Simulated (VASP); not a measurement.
# BN2 (Fm-3m) in VASP: single point with PBE

Aim: the single point of BN2 with PBE.

All numbers are computed with VASP 6.6.1; they aren't measurements. Logs are shortened: lines on timing, memory, paths and dates and some standing lists are left out, and cuts for length are marked.

## Step 1: The cell of the first run

It takes space group Fm-3m (No. 225, cubic). Conventional cell: a = 4.141 Å, b = 4.141 Å, c = 4.141 Å, α = 90.00°, β = 90.00°, γ = 90.00°. B (site symmetry m-3m) has 8 N at 1.79 Å within 2.4 Å. N (site symmetry -43m) has 4 B at 1.79 Å and 6 N at 2.07 Å within 2.4 Å.

## Step 2: Single point, PBE

POSCAR reads:

```
BN2
1.0
    0.0000000000      2.0703770000      2.0703770000
    2.0703770000      0.0000000000      2.0703770000
    2.0703770000      2.0703770000      0.0000000000
B N
1 2
Direct
    0.0000000000      0.0000000000      0.0000000000
    0.2500000000      0.2500000000      0.2500000000
    0.7500000000      0.7500000000      0.7500000000
```

INCAR.step1 reads:

```
PREC = Accurate
ENCUT = 520
EDIFF = 1E-6
ISMEAR = -1
SIGMA = 0.1
LREAL = F
LASPH = T
NELM = 120
ALGO = Normal
ISIF = 2
LWAVE = F
LCHARG = T
GGA = PE
NBANDS = 14
GGA_COMPAT = F
NEDOS = 2001
LORBIT = 11
```

KPOINTS.step1 reads:

```
Automatic mesh
0
Gamma
  14 14 14
```

INCAR.step2 reads:

```
PREC = Accurate
ENCUT = 520
EDIFF = 1E-6
ISMEAR = -5
SIGMA = 0.1
LREAL = F
LASPH = T
NELM = 120
ALGO = Normal
ISIF = 2
LWAVE = F
LCHARG = F
GGA = PE
LORBIT = 10
NEDOS = 2001
ICHARG = 11
GGA_COMPAT = F
```

KPOINTS.step2 reads:

```
Automatic mesh
0
Gamma
  21 21 21
```

Potentials or basis: VASP PAW PBE potentials, release 64 (B, N).

Command:

```bash
cat potpaw_PBE.64/B/POTCAR potpaw_PBE.64/N/POTCAR > POTCAR
cp INCAR.step1 INCAR
cp KPOINTS.step1 KPOINTS
mpirun -np 1 vasp_std > vasp.out
cp INCAR.step2 INCAR
cp KPOINTS.step2 KPOINTS
mpirun -np 1 vasp_std > vasp.out
```

OUTCAR:

```text
PREC = Accurate
   ENCUT = 520
   EDIFF = 1E-6
   ISMEAR = -5
   LREAL = F
   LASPH = T
   NELM = 120
   ISIF = 2
   GGA = PE
   LORBIT = 10
   ICHARG = 11

 ion  position               nearest neighbor table
   1  0.000  0.000  0.000-   3 1.79   3 1.79   3 1.79   2 1.79   2 1.79   2 1.79   3 1.79   2 1.79

   2  0.250  0.250  0.250-   1 1.79   1 1.79   1 1.79   1 1.79
   3  0.750  0.750  0.750-   1 1.79   1 1.79   1 1.79   1 1.79

  LATTYP: Found a face centered cubic cell.
 ALAT       =     4.1407540000

  Lattice vectors:

 A1 = (   0.0000000000,   2.0703770000,   2.0703770000)
 A2 = (   2.0703770000,   0.0000000000,   2.0703770000)
 A3 = (   2.0703770000,   2.0703770000,   0.0000000000)

Analysis of symmetry for initial positions (statically):
=====================================================================
 Subroutine PRICEL returns:
 Original cell was already a primitive cell.

 Routine SETGRP: Setting up the symmetry group for a
 face centered cubic supercell.

 Subroutine GETGRP returns: Found 48 space group operations
 (whereof 48 operations were pure point group operations)
 out of a pool of 48 trial point group operations.

The static configuration has the point symmetry O_h .

Analysis of symmetry for dynamics (positions and initial velocities):
=====================================================================
 Subroutine PRICEL returns:
 Original cell was already a primitive cell.

 Routine SETGRP: Setting up the symmetry group for a
 face centered cubic supercell.

 Subroutine GETGRP returns: Found 48 space group operations
 (whereof 48 operations were pure point group operations)
 out of a pool of 48 trial point group operations.

The dynamic configuration has the point symmetry O_h .

 Subroutine INISYM returns: Found 48 space group operations
 (whereof 48 operations are pure point group operations),
 and found     1 'primitive' translations

----------------------------------------------------------------------------------------

                                     Primitive cell

  volume of cell :      17.7492

  direct lattice vectors                    reciprocal lattice vectors
     0.000000000  2.070377000  2.070377000    -0.241501910  0.241501910  0.241501910
     2.070377000  0.000000000  2.070377000     0.241501910 -0.241501910  0.241501910
     2.070377000  2.070377000  0.000000000     0.241501910  0.241501910 -0.241501910

  length of vectors
     2.927955233  2.927955233  2.927955233     0.418293578  0.418293578  0.418293578

  position of ions in fractional coordinates (direct lattice)
     0.000000000  0.000000000  0.000000000
     0.250000000  0.250000000  0.250000000
     0.750000000  0.750000000  0.750000000

  ion indices of the primitive-cell ions
   primitive index   ion index
                 1           1
                 2           2
                 3           3

----------------------------------------------------------------------------------------

 KPOINTS: Automatic mesh

Automatic generation of k-mesh.
 Grid dimensions read from file:
 generate k-points for:   21   21   21

 Generating k-lattice:

  Cartesian coordinates                     Fractional coordinates (reciprocal lattice)
    -0.011500091  0.011500091  0.011500091     0.047619048  0.000000000  0.000000000
     0.011500091 -0.011500091  0.011500091     0.000000000  0.047619048  0.000000000
     0.011500091  0.011500091 -0.011500091     0.000000000  0.000000000  0.047619048

  Length of vectors
     0.019918742  0.019918742  0.019918742

  Shift w.r.t. Gamma in fractional coordinates (k-lattice)
     0.000000000  0.000000000  0.000000000

 TETIRR: Found   1276 inequivalent tetrahedra from    55566

 Subroutine IBZKPT returns following result:
 ===========================================

 Found    286 irreducible k-points:

 Following reciprocal coordinates:
            Coordinates               Weight
  0.000000  0.000000  0.000000      1.000000
  0.047619  0.000000  0.000000      8.000000
  0.095238  0.000000  0.000000      8.000000
  0.142857  0.000000  0.000000      8.000000
  0.190476  0.000000  0.000000      8.000000
  0.238095  0.000000  0.000000      8.000000
[... 16 lines left out ...]
 -0.428571  0.047619  0.000000     24.000000
 -0.380952  0.047619  0.000000     24.000000
 [... further k-points ...]
   k-points           NKPTS =    286   k-points in BZ     NKDIM =    286   number of bands    NBANDS=     10
   number of dos      NEDOS =   2001   number of ions     NIONS =      3
   total plane-waves  NPLWV =  13824
   dimension x,y,z NGX =    24 NGY =   24 NGZ =   24
   dimension x,y,z NGXF=    48 NGYF=   48 NGZF=   48
   ions per type =               1   2
   NGX,Y,Z   is equivalent  to a cutoff of  13.63, 13.63, 13.63 a.u.
   NGXF,Y,Z  is equivalent  to a cutoff of  27.25, 27.25, 27.25 a.u.
 SYSTEM =  unknown system
   PREC   = accura    normal or accurate (medium, high low for compatibility)
   ISTART =      0    job   : 0-new  1-cont  2-samecut
   ICHARG =     11    charge: 1-file 2-atom 10-const
   ISPIN  =      1    spin polarized calculation?
   LNONCOLLINEAR =      F non collinear calculations
   LSORBIT =      F    spin-orbit coupling
   LASPH  =      T    aspherical Exc in radial PAW
   ENCUT  =  520.0 eV  38.22 Ry    6.18 a.u.   5.44  5.44  5.44*2*pi/ulx,y,z
   NELM   =    120;   NELMIN=  2; NELMDL=  0     # of ELM steps
   EDIFF  = 0.1E-05   stopping-criterion for ELM
   LREAL  =      F    real-space projection
   EDIFFG = 0.1E-04   stopping-criterion for IOM
   NSW    =      0    number of steps for IOM
   IBRION =     -1    ionic relax: 0-MD 1-quasi-New 2-CG
   NFREE  =      0    steps in history (QN), initial steepest desc. (CG)
   ISIF   =      2    stress and relaxation
   ISYM   =      2    0-nonsym 1-usesym 2-fastsym
   POTIM  = 0.5000    time-step for ionic-motion
   TEBEG  =    0.0;   TEEND  =   0.0 temperature during run
   PSTRESS=    0.0 pullay stress
   NELECT =      13.0000    total number of electrons
   NUPDOWN=      -1.0000    fix difference up-down
   EMIN   =  10.00;   EMAX   =-10.00  energy-range for DOS
   EFERMI =   0.00;   METHOD = LEGACY
   ISMEAR =    -5;   SIGMA  =   0.10  broadening in eV -4-tet -1-fermi 0-gaus
   EFERMI_NEDOS =   21; number of points for ismear=-14 and -15
   IALGO  =     38    algorithm
   IMIX   =      4    mixing-type and parameters
     AMIX     =   0.40;   BMIX     =  1.00
     AMIX_MAG =   1.60;   BMIX_MAG =  1.00
  volume/ion in A,a.u.               =       5.92        39.93
  Fermi-wavevector in a.u.,A,eV,Ry     =   1.475695  2.788659 29.629065  2.177675
  Thomas-Fermi vector in A             =   2.590312
   LORBIT       =     10    0 simple, 1 ext, 2 COOP (PROOUT), +10 PAW based schemes
   GGA     = PE    functional components
   LHFCALC =     F    Hartree Fock is set to
   AEXX    =    0.0000 exact exchange contribution
   IVDW    =     0    specifies the selected vdW correction
   LEPSILON=     F    determine dielectric tensor
   LRPA    =     F    only Hartree local field effects (RPA)
 non-spin polarized calculation
 Fermi weights with tetrahedron method with Bloechl corrections
  energy-cutoff  :      520.00
  volume of cell :       17.75
 maximum number of plane-waves:       531
 NGX is ok and might be reduce to    24

 number of electron      13.0000002 magnetization

 Free energy of the ion-electron system (eV)
  ---------------------------------------------------
  ext. energy  EPLUGINS =         0.00000000
  ---------------------------------------------------
  free energy    TOTEN  =       -16.88083352 eV

  energy without entropy =      -16.88083352  energy(sigma->0) =      -16.88083352

 E-fermi :   9.4436     XC(G=0): -13.2441

 val. band max:        9.5747516440   @ k =  -0.3810   0.3333   0.0000
 cond. band min:       9.3476995785   @ k =  -0.4762   0.2381   0.0000
 fundamental gap:     -0.2270520655
 Fermi energy:         9.4435593106

 k-point     1 :       0.0000    0.0000    0.0000
  band No.  band energies     occupation
      1     -13.3930      2.00000
      2       0.6192      2.00000
      3       4.5114      2.00000
      4       4.5114      2.00000
      5       4.5114      2.00000
      6       8.0323      2.00000
      7       8.0323      2.00000
      8       8.0323      2.00000
      9      14.7172      0.00000
     10      14.7172      0.00000

 k-point     2 :       0.0476    0.0000    0.0000
  band No.  band energies     occupation
      1     -13.3477      2.00000
      2       0.4341      2.00000
      3       4.4767      2.00000
      4       4.4834      2.00000
      5       4.4834      2.00000
      6       8.0121      2.00000
      7       8.0121      2.00000
      8       8.1182      2.00000
      9      14.7679      0.00000
     10      14.7681      0.00000

 k-point     3 :       0.0952    0.0000    0.0000
  band No.  band energies     occupation
      1     -13.2119      2.00000
      2      -0.0952      2.00000
      3       4.4066      2.00000
      4       4.4066      2.00000
      5       4.4173      2.00000
      6       7.9435      2.00000
      7       7.9435      2.00000
      8       8.2972      2.00000
      9      14.9287      0.00000
     10      14.9302      0.00000
[... 248 lines left out ...]
 k-point    23 :      -0.4286    0.0476    0.0000
  band No.  band energies     occupation
      1      -9.5013      2.00000
      2      -7.4332      2.00000
      3       3.1274      2.00000
      4       3.9140      2.00000
      5       5.5096      2.00000
      6       6.1504      2.00000
      7       6.2826      2.00000
      8       7.9056      2.00000
      9      18.2825      0.00000
     10      18.6652      0.00000

 k-point    24 :      -0.3810    0.0476    0.0000
  band No.  band energies     occupation
      1     -10.2653      2.00000
      2      -6.4457      2.00000
      3       3.0337      2.00000
      4       4.1184      2.00000
      5       5.4076      2.00000
      6       6.2381      2.00000
      7       6.3728      2.00000
      8       8.1111      2.00000
      9      17.9347      0.00000
     10      18.1137      0.00000

 [... further k-points ...]

------------------------ aborting loop because EDIFF is reached ----------------------------------------

  FORCE on cell =-STRESS in cart. coord.  units (eV):
  Direction    XX          YY          ZZ          XY          YZ          ZX
  --------------------------------------------------------------------------------------
  -------------------------------------------------------------------------------------
  Total        4.9462161      4.9462161      4.9462161      0.0000000      0.0000000     -0.0000000
  in kB      446.4834509    446.4834509    446.4834509      0.0000000      0.0000000     -0.0000000
  external PRESSURE =     446.4834509 kB  Pullay stress =       0.0000000 kB

 VOLUME and BASIS-vectors are now :
 -----------------------------------------------------------------------------
  energy-cutoff  :      520.00
  volume of cell :       17.75
      direct lattice vectors                 reciprocal lattice vectors
     0.000000000  2.070377000  2.070377000    -0.241501910  0.241501910  0.241501910
     2.070377000  0.000000000  2.070377000     0.241501910 -0.241501910  0.241501910
     2.070377000  2.070377000  0.000000000     0.241501910  0.241501910 -0.241501910

 POSITION                                       TOTAL-FORCE (eV/Angst)
 -----------------------------------------------------------------------------------
      0.00000      0.00000      0.00000        -0.000000      0.000000     -0.000000
      1.03519      1.03519      1.03519         0.000000      0.000000     -0.000000
      3.10557      3.10557      3.10557        -0.000000     -0.000000      0.000000
 -----------------------------------------------------------------------------------
    total drift:                                0.000000      0.000000      0.000000

  FREE ENERGIE OF THE ION-ELECTRON SYSTEM (eV)
  ---------------------------------------------------
  free  energy   TOTEN  =       -16.8808335181 eV

  energy  without entropy=      -16.8808335181  energy(sigma->0) =      -16.88083352

 total charge

# of ion       s       p       d       tot
------------------------------------------
    1        0.567   1.092   0.000   1.659
    2        1.388   2.253   0.000   3.640
    3        1.388   2.253   0.000   3.640
--------------------------------------------------
tot          3.342   5.597   0.000   8.940
```

Wall time 36 s (1 thread of Intel Xeon 8481C, shared host); peak memory 0.17 GiB.

What came out:

- Valence electrons inside the program's atomic spheres: B 1.66; N 3.64

Caveat: an odd number of electrons without spin polarisation forces a metal; a magnetic or distorted state may lie lower.
